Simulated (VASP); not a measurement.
# Ti3GePt (Pm-3m) in VASP: a series of runs

Ti3GePt is run at these levels: PBE; tasks: single point, relaxation of cell and atoms.

Everything below comes from runs of VASP 6.6.1. Logs are shortened: lines on timing, memory, paths and dates and some standing lists are left out, and cuts for length are marked.

**1. The cell of the first run**

The structure is cubic, space group Pm-3m (No. 221). The conventional cell has a = 4.219 Å, b = 4.219 Å, c = 4.219 Å, α = 90.00°, β = 90.00°, γ = 90.00°. Ti (site symmetry 4/mmm) has 2 Pt at 2.11 Å within 2.8 Å. Ge (site symmetry m-3m) has 12 Ti at 2.98 Å and 8 Pt at 3.65 Å within 3.9 Å. Within 2.8 Å of Pt (site symmetry m-3m) lie 6 Ti at 2.11 Å.

The cell was generated, and may not be a known phase.

**2. Single point, PBE**

Contents of INCAR:

```
SYSTEM = Ti3GePt
ALGO = Normal
EDIFF = 1E-6
ENCUT = 520
GGA = PE
ISIF = 2
ISMEAR = 0
LASPH = .TRUE.
LCHARG = .FALSE.
LREAL = .FALSE.
LWAVE = .FALSE.
NBANDS = 38
NELM = 60
PREC = Accurate
SIGMA = 0.1
```

Contents of KPOINTS:

```
k-points
0
G
  4 4 4
  0 0 0
```

Contents of POSCAR:

```
Ti3GePt
1.0
    4.2190345900      0.0000000000      0.0000000000
    0.0000000000      4.2190345900      0.0000000000
    0.0000000000      0.0000000000      4.2190345900
Ti Ge Pt
3 1 1
Direct
    0.5000000000      0.0000000000      0.5000000000
    0.0000000000      0.5000000000      0.5000000000
    0.5000000000      0.5000000000      0.0000000000
    0.0000000000      0.0000000000      0.0000000000
    0.5000000000      0.5000000000      0.5000000000
```

Potentials or basis: VASP PAW PBE potentials, release 64 (Ti_sv, Ge_d, Pt).

Launch:

```bash
cat potpaw_PBE.64/Ti_sv/POTCAR potpaw_PBE.64/Ge_d/POTCAR potpaw_PBE.64/Pt/POTCAR > POTCAR
mpirun -np 1 vasp_std > vasp.out
```

OUTCAR:

```text
SYSTEM = Ti3GePt
   EDIFF = 1E-6
   ENCUT = 520
   GGA = PE
   ISIF = 2
   ISMEAR = 0
   LASPH = .TRUE.
   LREAL = .FALSE.
   NELM = 60
   PREC = Accurate

 ion  position               nearest neighbor table
   1  0.500  0.000  0.500-   5 2.11   5 2.11
   2  0.000  0.500  0.500-   5 2.11   5 2.11
   3  0.500  0.500  0.000-   5 2.11   5 2.11
   4  0.000  0.000  0.000-
   5  0.500  0.500  0.500-   1 2.11   2 2.11   3 2.11   3 2.11   1 2.11   2 2.11

  LATTYP: Found a simple cubic cell.
 ALAT       =     4.2190345900

  Lattice vectors:

 A1 = (   4.2190345900,   0.0000000000,   0.0000000000)
 A2 = (   0.0000000000,   4.2190345900,   0.0000000000)
 A3 = (   0.0000000000,   0.0000000000,   4.2190345900)

Analysis of symmetry for initial positions (statically):
=====================================================================
 Subroutine PRICEL returns:
 Original cell was already a primitive cell.

 Routine SETGRP: Setting up the symmetry group for a
 simple cubic supercell.

 Subroutine GETGRP returns: Found 48 space group operations
 (whereof 48 operations were pure point group operations)
 out of a pool of 48 trial point group operations.

The static configuration has the point symmetry O_h .

Analysis of symmetry for dynamics (positions and initial velocities):
=====================================================================
 Subroutine PRICEL returns:
 Original cell was already a primitive cell.

 Routine SETGRP: Setting up the symmetry group for a
 simple cubic supercell.

 Subroutine GETGRP returns: Found 48 space group operations
 (whereof 48 operations were pure point group operations)
 out of a pool of 48 trial point group operations.

The dynamic configuration has the point symmetry O_h .

 Subroutine INISYM returns: Found 48 space group operations
 (whereof 48 operations are pure point group operations),
 and found     1 'primitive' translations

----------------------------------------------------------------------------------------

                                     Primitive cell

  volume of cell :      75.0999

  direct lattice vectors                    reciprocal lattice vectors
     4.219034590  0.000000000  0.000000000     0.237021048  0.000000000  0.000000000
     0.000000000  4.219034590  0.000000000     0.000000000  0.237021048  0.000000000
[... 76 lines left out ...]
   EDIFF  = 0.1E-05   stopping-criterion for ELM
   LREAL  =      F    real-space projection
   EDIFFG = 0.1E-04   stopping-criterion for IOM
   NSW    =      0    number of steps for IOM
   IBRION =     -1    ionic relax: 0-MD 1-quasi-New 2-CG
   NFREE  =      0    steps in history (QN), initial steepest desc. (CG)
   ISIF   =      2    stress and relaxation
   ISYM   =      2    0-nonsym 1-usesym 2-fastsym
   POTIM  = 0.5000    time-step for ionic-motion
   TEBEG  =    0.0;   TEEND  =   0.0 temperature during run
   PSTRESS=    0.0 pullay stress
   NELECT =      60.0000    total number of electrons
   NUPDOWN=      -1.0000    fix difference up-down
   EMIN   =  10.00;   EMAX   =-10.00  energy-range for DOS
   EFERMI =   0.00;   METHOD = LEGACY
   ISMEAR =     0;   SIGMA  =   0.10  broadening in eV -4-tet -1-fermi 0-gaus
   EFERMI_NEDOS =   21; number of points for ismear=-14 and -15
   IALGO  =     38    algorithm
   IMIX   =      4    mixing-type and parameters
     AMIX     =   0.40;   BMIX     =  1.00
     AMIX_MAG =   1.60;   BMIX_MAG =  1.00
  volume/ion in A,a.u.               =      15.02       101.36
  Fermi-wavevector in a.u.,A,eV,Ry     =   1.519074  2.870633 31.396596  2.307585
  Thomas-Fermi vector in A             =   2.628109
   LORBIT       =      0    0 simple, 1 ext, 2 COOP (PROOUT), +10 PAW based schemes
   GGA     = PE    functional components
   LHFCALC =     F    Hartree Fock is set to
   AEXX    =    0.0000 exact exchange contribution
   IVDW    =     0    specifies the selected vdW correction
   LEPSILON=     F    determine dielectric tensor
   LRPA    =     F    only Hartree local field effects (RPA)
 non-spin polarized calculation
 Gauss-broadening in eV      SIGMA  =   0.10
  energy-cutoff  :      520.00
  volume of cell :       75.10
 maximum number of plane-waves:      2048
 NGX is ok and might be reduce to    32

 number of electron      60.0000001 magnetization

 Free energy of the ion-electron system (eV)
  ---------------------------------------------------
  ext. energy  EPLUGINS =         0.00000000
  ---------------------------------------------------
  free energy    TOTEN  =       -26.94306362 eV

  energy without entropy =      -26.91747578  energy(sigma->0) =      -26.93026970

 E-fermi :  10.6590     XC(G=0): -12.3139

 val. band max:       10.6225846933   @ k =   0.5000   0.5000   0.2500
 cond. band min:      10.6682240987   @ k =   0.5000   0.0000   0.0000
 fundamental gap:      0.0456394055
 Fermi energy:        10.6589560933

 k-point     1 :       0.0000    0.0000    0.0000
  band No.  band energies     occupation
      1     -46.5162      2.00000
      2     -46.4360      2.00000
      3     -46.4360      2.00000
      4     -23.1346      2.00000
      5     -23.1346      2.00000
      6     -23.1346      2.00000
[... 399 lines left out ...]
     37      12.2160      0.00000
     38      12.3807      0.00000

------------------------ aborting loop because EDIFF is reached ----------------------------------------

  FORCE on cell =-STRESS in cart. coord.  units (eV):
  Direction    XX          YY          ZZ          XY          YZ          ZX
  --------------------------------------------------------------------------------------
  -------------------------------------------------------------------------------------
  Total       35.7718209     35.7718209     35.7718209      0.0000000      0.0000000      0.0000000
  in kB      763.1543290    763.1543290    763.1543290      0.0000000      0.0000000      0.0000000
  external PRESSURE =     763.1543290 kB  Pullay stress =       0.0000000 kB

 VOLUME and BASIS-vectors are now :
 -----------------------------------------------------------------------------
  energy-cutoff  :      520.00
  volume of cell :       75.10
      direct lattice vectors                 reciprocal lattice vectors
     4.219034590  0.000000000  0.000000000     0.237021048  0.000000000  0.000000000
     0.000000000  4.219034590  0.000000000     0.000000000  0.237021048  0.000000000
     0.000000000  0.000000000  4.219034590     0.000000000  0.000000000  0.237021048

 POSITION                                       TOTAL-FORCE (eV/Angst)
 -----------------------------------------------------------------------------------
      2.10952      0.00000      2.10952         0.000000      0.000000      0.000000
      0.00000      2.10952      2.10952         0.000000      0.000000      0.000000
      2.10952      2.10952      0.00000         0.000000      0.000000      0.000000
      0.00000      0.00000      0.00000         0.000000      0.000000      0.000000
      2.10952      2.10952      2.10952         0.000000      0.000000      0.000000
 -----------------------------------------------------------------------------------
    total drift:                                0.000000     -0.000000     -0.000000

  FREE ENERGIE OF THE ION-ELECTRON SYSTEM (eV)
  ---------------------------------------------------
  free  energy   TOTEN  =       -26.9430636242 eV

  energy  without entropy=      -26.9174757827  energy(sigma->0) =      -26.93026970
```

OSZICAR:

```text
N       E                     dE             d eps       ncg     rms          rms(c)
DAV:   1     0.785691876989E+03    0.78569E+03   -0.29483E+04   900   0.295E+03
DAV:   2     0.926943092523E+02   -0.69300E+03   -0.67208E+03   760   0.733E+02
DAV:   3    -0.154294242438E+02   -0.10812E+03   -0.10537E+03  1020   0.215E+02
DAV:   4    -0.291375817574E+02   -0.13708E+02   -0.13603E+02  1168   0.681E+01
DAV:   5    -0.297456758967E+02   -0.60809E+00   -0.60411E+00  1110   0.130E+01    0.340E+01
DAV:   6    -0.272021022065E+02    0.25436E+01   -0.16385E+01   968   0.292E+01    0.159E+01
DAV:   7    -0.270166917780E+02    0.18541E+00   -0.32013E+00  1002   0.129E+01    0.875E+00
DAV:   8    -0.269294808873E+02    0.87211E-01   -0.63520E-01  1008   0.565E+00    0.166E+00
DAV:   9    -0.269397351926E+02   -0.10254E-01   -0.11720E-01  1126   0.211E+00    0.738E-01
DAV:  10    -0.269436698310E+02   -0.39346E-02   -0.25560E-02   974   0.140E+00    0.254E-01
DAV:  11    -0.269430056347E+02    0.66420E-03   -0.41507E-03  1028   0.655E-01    0.101E-01
DAV:  12    -0.269430625741E+02   -0.56939E-04   -0.28926E-04  1042   0.119E-01    0.477E-02
DAV:  13    -0.269430626769E+02   -0.10273E-06   -0.44915E-05  1124   0.467E-02    0.234E-02
DAV:  14    -0.269430635823E+02   -0.90541E-06   -0.13642E-05   824   0.280E-02    0.343E-03
DAV:  15    -0.269430636242E+02   -0.41900E-07   -0.65178E-07   560   0.701E-03
   1 F= -.26943064E+02 E0= -.26930270E+02  d E =-.255878E-01
```

stdout:

```text
POSCAR found type information on POSCAR TiGePt
 POSCAR found :  3 types and       5 ions
 scaLAPACK will be used
 LDA part: xc-table for (Slater+PW92), standard interpolation
 POSCAR, INCAR and KPOINTS ok, starting setup
 FFT: planning ... GRIDC
 FFT: planning ... GRID_SOFT
 FFT: planning ... GRID
 WAVECAR not read
 entering main loop
```

Run time: 48 s. Hardware: 1 thread of Intel Xeon Platinum 8375C at 2.90GHz (Ice Lake), shared host; peak memory 0.18 GiB.

Results:

```yaml
Free_energy: -26.9431 eV
Pressure: 76.3 GPa
Band_gap_on_the_k_mesh: zero (bands 30 and 31 overlap by 1.24 eV)
```

Levels at points of the mesh, in eV from the Fermi level:
```tsv
k point	band 26	band 27	band 28	band 29	band 30	band 31	band 32	band 33	band 34	band 35
(0.00, 0.00, 0.00)	-1.95	-1.23	-1.23	-1.23	0.82	0.82	0.82	1.87	2.59	2.59
(0.50, 0.00, 0.00)	-1.31	-1.31	-1.11	-1.11	-0.79	0.01	0.47	0.85	1.49	1.61
(0.50, 0.50, 0.00)	-3.61	-2.62	-1.86	-1.26	-1.26	0.41	0.41	0.73	1.23	1.47
(0.50, 0.50, 0.50)	-3.31	-2.35	-1.92	-1.92	-1.92	-0.42	-0.42	-0.42	0.37	0.37
```

Caveat: the k points lie up to 0.37 Å⁻¹ apart, too coarse for converged energies and pressures of a metal; spin-orbit coupling is left out, which moves the levels of the heavy elements.

[end of part 1 of 2]

The gap in the log of VASP goes by the Fermi energy; the results here count the filled bands.